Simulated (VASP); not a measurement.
AcN, 4 atoms in the cell. It takes space group P6_3mc (No. 186, hexagonal). The conventional cell has a = 4.220 Å, b = 4.220 Å, c = 6.392 Å, α = 90.00°, β = 90.00°, γ = 120.00°. Within 3.3 Å of Ac (site symmetry 3m) lie 4 N at 2.52 to 2.54 Å. Within 3.3 Å of N (site symmetry 3m) lie 4 Ac at 2.52 to 2.54 Å. 

| Quantity | Value |
| --- | --- |
| Program | VASP 6.6.1 |
| Task | single point |
| Functional | PBEsol |
| Potentials or basis | VASP PAW PBE potentials, release 64 (Ac, N) |
| Cutoff | 520 eV |
| k mesh | 6 × 6 × 4 |
| Occupations | gaussian, width 0.05 eV |
| Spin | no spin polarisation |
| Dipole correction | no |
| Further INCAR settings | ALGO = Normal; EDIFF = 1e-06; NBANDS = 24 |

Potentials or basis: VASP PAW PBE potentials, release 64 (Ac, N).

Launch:

```sh
$ cat potpaw_PBE.64/Ac/POTCAR potpaw_PBE.64/N/POTCAR > POTCAR
$ mpirun -np 1 vasp_std > vasp.out
```

Hardware: 1 thread of Intel(R) Xeon(R) Platinum 8488C (Sapphire Rapids), with other jobs on the host.

Question: Estimate the wall time of this run.

Answer: Wall time 48 s on 1 thread of Intel(R) Xeon(R) Platinum 8488C (Sapphire Rapids) (shared host), peak memory 0.24 GiB. Counts: scf iterations 15, k points 21.
